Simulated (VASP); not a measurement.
InSb, 2 atoms in the cell. It takes space group F-43m (No. 216, cubic). The conventional cell has a = 6.559 Å, b = 6.559 Å, c = 6.559 Å, α = 90.00°, β = 90.00°, γ = 90.00°. In (site symmetry -43m) has 4 Sb at 2.84 Å within 3.7 Å. Sb (site symmetry -43m) has 4 In at 2.84 Å within 3.7 Å. 

* Program: VASP 6.6.1
* Task: single point
* Functional: PBEsol
* Potentials or basis: VASP PAW PBE potentials, release 64 (In_d, Sb)
* Cutoff: 500 eV
* k mesh: 4 × 4 × 4
* Occupations: fermi-dirac, width 0.02 eV
* Spin: no spin polarisation
* Dipole correction: no
* Further INCAR settings: ALGO = Normal; EDIFF = 1e-06; NBANDS = 16

Potentials or basis: VASP PAW PBE potentials, release 64 (In_d, Sb).

Launch:

```console
$ cat potpaw_PBE.64/In_d/POTCAR potpaw_PBE.64/Sb/POTCAR > POTCAR
$ mpirun -np 1 vasp_std > vasp.out
```

Hardware: 1 thread of Intel(R) Xeon(R) Processor (Emerald Rapids), on a shared host.

How long does it take, and how much memory?

Wall time 14 s on 1 thread of Intel(R) Xeon(R) Processor (Emerald Rapids) (shared host), peak memory 0.2 GiB. Counts: scf iterations 12, k points 8.
